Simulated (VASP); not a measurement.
# WS2 in VASP: a series of runs

WS2 is run at these levels: PBE+D3(BJ); tasks: single point.

Everything below comes from runs of VASP 6.6.1. Logs are shortened: lines on timing, memory, paths and dates and some standing lists are left out, and cuts for length are marked.

### Step 1. The cell of the first run

The cell holds a slab with vacuum, 3 atoms: a = 3.422 Å, b = 3.422 Å, c = 32.000 Å, α = 90.00°, β = 90.00°, γ = 120.00°.

### Step 2. Single point, PBE+D3(BJ)

INCAR

```
SYSTEM = WS2
PREC = Accurate
ENCUT = 400
EDIFF = 1E-6
ISMEAR = 0
SIGMA = 0.1
LREAL = .FALSE.
LASPH = .TRUE.
NELM = 120
ALGO = Normal
ISIF = 2
LWAVE = .FALSE.
LCHARG = .TRUE.
LDIPOL = .TRUE.
IDIPOL = 3
DIPOL = 0.5 0.5 0.500
GGA = PE
IVDW = 12
LELF = .TRUE.
LVHAR = .TRUE.
LVACPOTAV = .TRUE.
NBANDS = 20
GGA_COMPAT = .FALSE.
NELMDL = -8
```

KPOINTS

```
regular mesh
0
G
  15 15 1
  0 0 0
```

POSCAR

```
WS2
1.0
    3.4220000000      0.0000000000      0.0000000000
   -1.7110000000      2.9635389317      0.0000000000
    0.0000000000      0.0000000000     32.0000000000
W S
1 2
Direct
    0.0000000000      0.0000000000      0.5000000000
    0.3333333333      0.6666666667      0.5532343750
    0.6666666667      0.3333333333      0.4467656250
```

Potentials or basis: VASP PAW PBE potentials, release 64 (W_sv, S).

Run with:

```
> cat potpaw_PBE.64/W_sv/POTCAR potpaw_PBE.64/S/POTCAR > POTCAR
> mpirun -np 1 vasp_std > vasp.out
```

OUTCAR:

```text
SYSTEM = WS2
   PREC = Accurate
   ENCUT = 400
   EDIFF = 1E-6
   ISMEAR = 0
   LREAL = .FALSE.
   LASPH = .TRUE.
   NELM = 120
   ISIF = 2
   GGA = PE
   IVDW = 12
   NELMDL = -8
 IVDW          = 12

 ion  position               nearest neighbor table
   1  0.000  0.000  0.500-   2 2.61   3 2.61   2 2.61   3 2.61   3 2.61   2 2.61
   2  0.333  0.667  0.553-   1 2.61   1 2.61   1 2.61
   3  0.667  0.333  0.447-   1 2.61   1 2.61   1 2.61

  LATTYP: Found a hexagonal cell.
 ALAT       =     3.4220000000
 C/A-ratio  =     9.3512565751

  Lattice vectors:

 A1 = (   3.4220000000,   0.0000000000,   0.0000000000)
 A2 = (  -1.7110000000,   2.9635389317,   0.0000000000)
 A3 = (   0.0000000000,   0.0000000000,  32.0000000000)

Analysis of symmetry for initial positions (statically):
=====================================================================
 Subroutine PRICEL returns:
 Original cell was already a primitive cell.

 Routine SETGRP: Setting up the symmetry group for a
 hexagonal supercell.

 Subroutine GETGRP returns: Found 12 space group operations
 (whereof 12 operations were pure point group operations)
 out of a pool of 24 trial point group operations.

The static configuration has the point symmetry D_3d.

Analysis of symmetry for dynamics (positions and initial velocities):
=====================================================================
 Subroutine PRICEL returns:
 Original cell was already a primitive cell.

 Routine SETGRP: Setting up the symmetry group for a
 hexagonal supercell.

 Subroutine GETGRP returns: Found 12 space group operations
 (whereof 12 operations were pure point group operations)
 out of a pool of 24 trial point group operations.

The dynamic configuration has the point symmetry D_3d.

 Subroutine INISYM returns: Found 12 space group operations
 (whereof 12 operations are pure point group operations),
 and found     1 'primitive' translations

----------------------------------------------------------------------------------------

                                     Primitive cell

  volume of cell :     324.5194

  direct lattice vectors                    reciprocal lattice vectors
     3.422000000  0.000000000  0.000000000     0.292226768  0.168717203  0.000000000
    -1.711000000  2.963538932  0.000000000     0.000000000  0.337434406  0.000000000
[... 85 lines left out ...]
   ENCUT  =  400.0 eV  29.40 Ry    5.42 a.u.   5.58  5.58 52.18*2*pi/ulx,y,z
   NELM   =    120;   NELMIN=  2; NELMDL= -8     # of ELM steps
   EDIFF  = 0.1E-05   stopping-criterion for ELM
   LREAL  =      F    real-space projection
[... 7 lines left out ...]
   TEBEG  =    0.0;   TEEND  =   0.0 temperature during run
   PSTRESS=    0.0 pullay stress
   NELECT =      26.0000    total number of electrons
   NUPDOWN=      -1.0000    fix difference up-down
   EMIN   =  10.00;   EMAX   =-10.00  energy-range for DOS
   EFERMI =   0.00;   METHOD = LEGACY
   ISMEAR =     0;   SIGMA  =   0.10  broadening in eV -4-tet -1-fermi 0-gaus
   EFERMI_NEDOS =   21; number of points for ismear=-14 and -15
   IALGO  =     38    algorithm
   IMIX   =      4    mixing-type and parameters
     AMIX     =   0.40;   BMIX     =  1.00
     AMIX_MAG =   1.60;   BMIX_MAG =  1.00
  volume/ion in A,a.u.               =     108.17       729.99
  Fermi-wavevector in a.u.,A,eV,Ry     =   0.705752  1.333679  6.776879  0.498087
  Thomas-Fermi vector in A             =   1.791349
   LORBIT       =      0    0 simple, 1 ext, 2 COOP (PROOUT), +10 PAW based schemes
   GGA     = PE    functional components
   LHFCALC =     F    Hartree Fock is set to
   AEXX    =    0.0000 exact exchange contribution
   IVDW    =    12    specifies the selected vdW correction
   LEPSILON=     F    determine dielectric tensor
   LRPA    =     F    only Hartree local field effects (RPA)
 non-spin polarized calculation
 Gauss-broadening in eV      SIGMA  =   0.10
  energy-cutoff  :      400.00
  volume of cell :      324.52
 maximum number of plane-waves:      5969
 NGX is ok and might be reduce to    24
   NGX = 11   NGY = 11   NGZ =105

 dipolmoment           0.000000      0.000000      0.000000 electrons x Angstroem

 number of electron      26.0000004 magnetization

 dipolmoment           0.000000      0.000000     -0.000000 electrons x Angstroem

 Free energy of the ion-electron system (eV)
  ---------------------------------------------------
  ext. energy  EPLUGINS =         0.00000000
  ---------------------------------------------------
  free energy    TOTEN  =       -21.87921258 eV

  energy without entropy =      -21.87265680  energy(sigma->0) =      -21.87593469

 E-fermi :  -3.0595     XC(G=0):  -2.3491

 val. band max:       -3.1881731252   @ k =   0.0667   0.0000   0.0000
 cond. band min:      -3.0219560792   @ k =   0.0667   0.0667   0.0000
 fundamental gap:      0.1662170460
 Fermi energy:        -3.0595200848

 k-point     1 :       0.0000    0.0000    0.0000
  band No.  band energies     occupation
      1     -78.3050      2.00000
      2     -42.3910      2.00000
      3     -42.3910      2.00000
      4     -42.2545      2.00000
      5     -17.0807      2.00000
      6     -16.1587      2.00000
[... 541 lines left out ...]
     19       2.8720      0.00000
     20       4.6887      0.00000

 [... further k-points ...]

------------------------ aborting loop because EDIFF is reached ----------------------------------------

 vacuum level on the upper side and lower side of the slab       (xc-potential included)        -0.145        -0.145

 Edisp (eV)   -0.76557

 E8    (eV) :    -0.3447

  FORCE on cell =-STRESS in cart. coord.  units (eV):
  Direction    XX          YY          ZZ          XY          YZ          ZX
  --------------------------------------------------------------------------------------
  -------------------------------------------------------------------------------------
  Total      -8.39887    -8.39887    -9.47904    -0.00000     0.00000    -0.00000
  in kB     -41.46587   -41.46587   -46.79876    -0.00000     0.00000    -0.00000
  external pressure =      -43.24 kB  Pullay stress =        0.00 kB

 VOLUME and BASIS-vectors are now :
 -----------------------------------------------------------------------------
  energy-cutoff  :      400.00
  volume of cell :      324.52
      direct lattice vectors                 reciprocal lattice vectors
     3.422000000  0.000000000  0.000000000     0.292226768  0.168717203  0.000000000
    -1.711000000  2.963538932  0.000000000     0.000000000  0.337434406  0.000000000
     0.000000000  0.000000000 32.000000000     0.000000000  0.000000000  0.031250000

 POSITION                                       TOTAL-FORCE (eV/Angst)
 -----------------------------------------------------------------------------------
      0.00000      0.00000     16.00000        -0.000000      0.000000      0.000000
     -0.00000      1.97569     17.70350        -0.000000      0.000000     -2.775931
      1.71100      0.98785     14.29650         0.000000      0.000000      2.775931
 -----------------------------------------------------------------------------------
    total drift:                                0.000000      0.000000      0.000000

  FREE ENERGIE OF THE ION-ELECTRON SYSTEM (eV)
  ---------------------------------------------------
  free  energy   TOTEN  =       -22.6447858703 eV

  energy  without entropy=      -22.6382300871  energy(sigma->0) =      -22.64150798

 vacuum level on the upper side and lower side of the slab         2.098         2.098
```

OSZICAR:

```text
N       E                     dE             d eps       ncg     rms          rms(c)
DAV:   1     0.145634164391E+03    0.14563E+03   -0.11313E+04  1360   0.777E+02
DAV:   2    -0.666808569488E+01   -0.15230E+03   -0.14797E+03  1496   0.187E+02
DAV:   3    -0.237960511204E+02   -0.17128E+02   -0.17003E+02  1512   0.602E+01
[... 17 lines left out ...]
DAV:  21    -0.218791802057E+02   -0.25773E-04   -0.67308E-07  1140   0.319E-03    0.147E-03
DAV:  22    -0.218792022829E+02   -0.22077E-04   -0.72452E-07  1048   0.284E-03    0.480E-04
DAV:  23    -0.218792073947E+02   -0.51117E-05   -0.11127E-07   952   0.114E-03    0.547E-04
DAV:  24    -0.218792119554E+02   -0.45607E-05   -0.12880E-07   932   0.872E-04    0.194E-04
DAV:  25    -0.218792125845E+02   -0.62915E-06   -0.65319E-09   820   0.310E-04
   1 F= -.22644786E+02 E0= -.22641508E+02  d E =-.655578E-02
```

Run time: 2.6 min. Hardware: 1 thread of Intel Xeon 8481C, shared host; peak memory 0.4 GiB.

What came out:

- Free energy: -22.6448 eV
- Largest force: 2.776 eV/Å
- Band gap on the k mesh: zero (bands 13 and 14 overlap by 1.05 eV)
- Dispersion energy per atom: -0.255 eV
- Work function of the upper face: 5.16 eV
- Work function of the lower face: 5.16 eV

Forces in eV/Å, atoms in the order of the input:
```
W    0.000  0.000  0.000
S    0.000  0.000 -2.776
S    0.000  0.000  2.776
```

Caveat: spin-orbit coupling is left out, which moves the levels of the heavy elements.

### Step 3. Single point, PBE+D3(BJ)

This run uses another cell than the first one.

INCAR

```
ALGO = Normal ; DIPOL = 0.5 0.5 0.500
EDIFF = 1E-6 ; ENCUT = 400
GGA = PE ; GGA_COMPAT = False
IDIPOL = 3 ; ISIF = 2
ISMEAR = 0 ; IVDW = 12
LASPH = True ; LCHARG = False
LDIPOL = True ; LREAL = False
LWAVE = False ; NBANDS = 20
NELM = 120 ; NELMDL = -8
PREC = Accurate ; SIGMA = 0.1
```

KPOINTS

```
k-points
0
Gamma
  15 15 1
```

POSCAR

```
WS2
1.0
    2.9990000000      0.0000000000      0.0000000000
   -1.4995000000      2.5972101859      0.0000000000
    0.0000000000      0.0000000000     32.0000000000
W S
1 2
Direct
    0.0000000000      0.0000000000      0.5000000000
    0.3333333333      0.6666666667      0.5515156250
    0.6666666667      0.3333333333      0.4484843750
```

Potentials or basis: VASP PAW PBE potentials, release 64 (W_sv, S).

Run with:

```
> cat potpaw_PBE.64/W_sv/POTCAR potpaw_PBE.64/S/POTCAR > POTCAR
> mpirun -np 1 vasp_std > vasp.out
```

OUTCAR:

```text
EDIFF = 1E-6
   ENCUT = 400
   GGA = PE
   ISIF = 2
   ISMEAR = 0
   IVDW = 12
   LASPH = True
   LREAL = False
   NELM = 120
   NELMDL = -8
   PREC = Accurate
 IVDW          = 12

 ion  position               nearest neighbor table
   1  0.000  0.000  0.500-   2 2.39   3 2.39   2 2.39   3 2.39   3 2.39   2 2.39
   2  0.333  0.667  0.552-   1 2.39   1 2.39   1 2.39
   3  0.667  0.333  0.448-   1 2.39   1 2.39   1 2.39

  LATTYP: Found a hexagonal cell.
 ALAT       =     2.9990000000
 C/A-ratio  =    10.6702234078

  Lattice vectors:

[... 754 lines left out ...]
  FORCE on cell =-STRESS in cart. coord.  units (eV):
  Direction    XX          YY          ZZ          XY          YZ          ZX
  --------------------------------------------------------------------------------------
  -------------------------------------------------------------------------------------
  Total       4.54307     4.54307     2.03350     0.00000    -0.00000     0.00000
  in kB      29.20296    29.20296    13.07140     0.00000    -0.00000     0.00000
  external pressure =       23.83 kB  Pullay stress =        0.00 kB

 VOLUME and BASIS-vectors are now :
 -----------------------------------------------------------------------------
  energy-cutoff  :      400.00
  volume of cell :      249.25
      direct lattice vectors                 reciprocal lattice vectors
     2.999000000  0.000000000  0.000000000     0.333444481  0.192514261  0.000000000
    -1.499500000  2.597210186  0.000000000     0.000000000  0.385028522  0.000000000
     0.000000000  0.000000000 32.000000000     0.000000000  0.000000000  0.031250000

 POSITION                                       TOTAL-FORCE (eV/Angst)
 -----------------------------------------------------------------------------------
      0.00000      0.00000     16.00000         0.000000      0.000000      0.000000
     -0.00000      1.73147     17.64850         0.000000      0.000000      0.625922
      1.49950      0.86574     14.35150        -0.000000     -0.000000     -0.625922
 -----------------------------------------------------------------------------------
    total drift:                               -0.000000     -0.000000      0.000000

  FREE ENERGIE OF THE ION-ELECTRON SYSTEM (eV)
  ---------------------------------------------------
  free  energy   TOTEN  =       -23.5043883535 eV

  energy  without entropy=      -23.5000584313  energy(sigma->0) =      -23.50222339

 vacuum level on the upper side and lower side of the slab         2.652         2.652
```

Run time: 4.2 min. Hardware: 1 thread of Intel Xeon (Emerald Rapids), shared host; peak memory 0.3 GiB.

Results:

| Property | Result |
| --- | --- |
| Free energy | -23.5044 eV |
| Largest force | 0.626 eV/Å |
| Band gap on the k mesh | zero (bands 13 and 14 overlap by 0.59 eV) |
| Dispersion energy per atom | -0.341 eV |

Forces in eV/Å, atoms in the order of the input:
```
W    0.000  0.000  0.000
S    0.000  0.000  0.626
S    0.000  0.000 -0.626
```

Levels at points of the mesh, in eV from the Fermi level:
| k point | band 9 | band 10 | band 11 | band 12 | band 13 | band 14 | band 15 | band 16 | band 17 | band 18 |
| --- | --- | --- | --- | --- | --- | --- | --- | --- | --- | --- |
| (0.00, 0.00, 0.00) | -3.56 | -3.56 | -1.69 | -0.37 | -0.37 | 0.35 | 0.35 | 3.87 | 3.87 | 4.36 |

Caveat: spin-orbit coupling is left out, which moves the levels of the heavy elements.

The gap in the log of VASP goes by the Fermi energy; the results here count the filled bands.